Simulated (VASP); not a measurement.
## Nd3Si2I: relaxation of cell and atoms with PBE

The system is Nd3Si2I.

```xyz
6
Lattice="5.0926 0.0000 0.0000 -2.5463 4.4104 0.0000 0.0000 0.0000 6.3773" Properties=species:S:1:pos:R:3 pbc="T T T"
Nd    0.0000    2.9402    4.6157
Nd    2.5463    1.4701    1.7615
Nd    0.0000    0.0000    0.0000
Si    0.0000    2.9402    1.3975
Si    2.5463    1.4701    4.9797
I     0.0000    0.0000    3.1886
```

The cell was built from a structure type or drawn by symmetry, and may not be a known phase.

```
Program                : VASP 6.6.1
Task                   : relaxation of cell and atoms
Functional             : PBE
Potentials or basis    : VASP PAW PBE potentials, release 64 (Nd_3, Si, I), 4f in core
Cutoff                 : 500 eV
k mesh                 : 3 × 3 × 2
Occupations            : gaussian, width 0.15 eV
Spin                   : no spin polarisation
Dipole correction      : no
Mended                 : yes
Further INCAR settings : ALGO = Normal; EDIFF = 1e-07; IBRION = 2; EDIFFG = -0.08; NSW = 36; ISIF = 3
```

```json
{
  "Relaxed volume": "26.92 Å³/atom",
  "Relaxed cell": "a = 5.508 Å, b = 5.508 Å, c = 6.148 Å, α = 90.00°, β = 90.00°, γ = 120.00°",
  "Space group after relaxing (to 0.1 Å)": "P-3m1 (No. 164)",
  "Energy gained by relaxing": "135.6 meV/atom",
  "Ionic steps": "11",
  "Pressure after relaxing": "-0.2 GPa",
  "Largest force after relaxing": "0.076 eV/Å",
  "Band gap on the k mesh": "zero (bands 24 and 25 overlap by 0.06 eV)"
}
```

Forces on the atoms (eV/Å):
```
Nd   0.000  0.000 -0.076
Nd   0.000  0.000  0.076
Nd   0.000  0.000  0.000
Si   0.000  0.000 -0.045
Si   0.000  0.000  0.045
I    0.000  0.000  0.000
```

Stress tensor (GPa, compression positive):
```
-0.23  0.00  0.00
 0.00 -0.23  0.00
 0.00  0.00 -0.15
```

Step by step:
| step | energy change (eV) | largest force (eV/Å) | pressure (GPa) | volume (Å³) |
| --- | --- | --- | --- | --- |
| 1 | 0.0000 | 0.9131 | 9.13 | 143.24 |
| 2 | -0.5205 | 0.3991 | -3.57 | 173.21 |
| 3 | -0.6117 | 0.5129 | -0.76 | 163.73 |
| 4 | -0.7105 | 0.3258 | -0.52 | 162.46 |
| 5 | -0.7387 | 0.3299 | 1.51 | 158.14 |
| 6 | -0.7982 | 0.1260 | 0.09 | 160.59 |
| 7 | -0.8043 | 0.1750 | 0.46 | 159.83 |
| 8 | -0.8047 | 0.1643 | 0.38 | 159.98 |
| 9 | -0.8092 | 0.1262 | -0.24 | 161.69 |
| 10 | -0.8093 | 0.1227 | -0.29 | 161.85 |
| 11 | -0.8137 | 0.0755 | -0.20 | 161.53 |

Final structure:
```
Nd Si I
1.0
     5.50779    0.00000    0.00000
    -2.75390    4.76989    0.00000
     0.00000    0.00000    6.14845
Nd Si I
3 2 1
Direct
  0.33333 0.66667 0.71255
  0.66667 0.33333 0.28745
  0.00000 0.00000 0.00000
  0.33333 0.66667 0.20105
  0.66667 0.33333 0.79895
  0.00000 0.00000 0.50000
```

Levels at points of the mesh, in eV from the Fermi level:
| k point | band 21 | band 22 | band 23 | band 24 | band 25 | band 26 | band 27 | band 28 |
| --- | --- | --- | --- | --- | --- | --- | --- | --- |
| (0.00, 0.00, 0.00) | -1.13 | -0.89 | -0.89 | 0.06 | 0.06 | 1.03 | 1.09 | 1.31 |
| (0.00, 0.00, 0.50) | -1.84 | -1.65 | -1.65 | -1.42 | 0.72 | 0.72 | 1.77 | 1.77 |

Run time: 2.3 min on 1 thread of Intel(R) Xeon(R) 6975P-C (Granite Rapids) (shared host), peak memory 0.28 GiB.

Caveat: the k points lie up to 0.51 Å⁻¹ apart in the final cell; spin-orbit coupling is left out, which moves the levels of the heavy elements; the 4f electrons are frozen in the core, so they carry no moment and show no levels; the run has no spin polarisation; the relaxation stopped at a loose force limit of 0.08 eV/Å, so its end isn't a converged minimum. Spin polarisation is off, so any magnetic state and its effect on volume and gap are missing.
